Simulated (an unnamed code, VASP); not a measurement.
## Te2Mo in VASP and in the unnamed code

```
Te Mo
1.0
     3.58813    0.00000    0.00000
    -1.79407    3.10741    0.00000
     0.00000    0.00000   19.94751
Te Mo
2 1
Direct
  0.33333 0.66667 0.89680
  0.33333 0.66667 0.10320
  0.00000 0.00000 0.00000
```

Alike in both runs: task single point; functional PBE; k mesh 12 × 12 × 2; occupations gaussian, width 0.05 eV; no spin polarisation.

|  | VASP | unnamed code |
| --- | --- | --- |
| version | VASP 6.6.1 | unnamed code |
| potentials or method | VASP PAW PBE potentials, release 64 (Te, Mo_sv) | scalar-relativistic, plane waves, PAW |
| plane-wave cutoff (eV) | 520 | 420 |
| valence electrons in the cell | 26 | 46 |

The unnamed code gave:

* gap on the k mesh at the Fermi level (eV): 0.71
* least direct gap on the mesh (eV): 1.06
* rms of the force components (eV/Å): 1.139

**Question.** Which values does VASP return?

**Answer.** gap on the k mesh at the Fermi level (eV): 0.71; least direct gap on the mesh (eV): 1.06; rms of the force components (eV/Å): 1.137.

Atom by atom the forces differ by 0.002 eV/Å (rms over components). With one functional, cell and mesh, what is left measures potentials, basis and numerics. VASP's potentials hold 26 valence electrons a cell and the unnamed code's 46, so a difference there can come from the potentials and not from the codes. The unnamed code's warnings: xc potential rough in thin density.

Neither program's run includes spin-orbit coupling.

Time and hardware:

|  | VASP | unnamed code |
| --- | --- | --- |
| wall time | not given | 48 s |
| run on | 1 core | 1 thread |
| processor | virtual AMD Turin | Arm Neoverse N1 |
| launch command | `mpirun -np 1 vasp_std > vasp.out` | `dft run input.yaml --threads 1 --pin off --max-ram 2048MiB --backend cpu --events-out ev --progress --plain --runs-dir out` |

Each time is that of a single run on a host shared with other jobs, which can slow it. A time includes anything else that the run computed. The unnamed code was a development build.
